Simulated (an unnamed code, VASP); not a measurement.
## Hf in VASP and in the unnamed code

```
Hf
1.0
     0.00000    2.23470    2.23470
     2.23470    0.00000    2.23470
     2.23470    2.23470    0.00000
Hf
1
Direct
  0.00000 0.00000 0.00000
```

Alike in both runs: task single point; functional HSE06; k mesh 6 × 6 × 6; occupations fermi-dirac, width 0.05 eV; no spin polarisation.

|  | VASP | unnamed code |
| --- | --- | --- |
| version | VASP 6.6.1 | unnamed code |
| potentials or method | VASP PAW PBE potentials, release 64 (Hf_pv) | unnamed-code PAW |
| plane-wave cutoff (eV) | 520 | 420 |
| valence electrons in the cell | 10 | 26 |

|  | VASP | unnamed code | unnamed code less VASP |
| --- | --- | --- | --- |
| gap on the k mesh at the Fermi level (eV) | none | none | - |
| pressure (GPa) | 0.8 | 2.8 | +1.99 |

A gap of «none» marks a metal or a gap that the smearing closes. VASP's potentials hold 10 valence electrons a cell and the unnamed code's 26, so a difference there can come from the potentials and not from the codes.

The k mesh is coarse, so the values compare programs but aren't converged. Neither program's run includes spin-orbit coupling.

Run times:

|  | VASP | unnamed code |
| --- | --- | --- |
| wall time | not given | 12 s |
| run on | 1 core | 2 threads |
| processor | Intel Xeon 6975P-C (Granite Rapids) | AMD EPYC 7R13 (Zen 3) |
| GPUs | none | 1 NVIDIA H100 GPU |
| launch command | `mpirun -np 1 vasp_std > vasp.out` | not recorded |

Each time is that of a single run on a host shared with other jobs, which can slow it. A run may also have computed things that aren't shown. The unnamed code was a development build. These times show the scale of the cost.
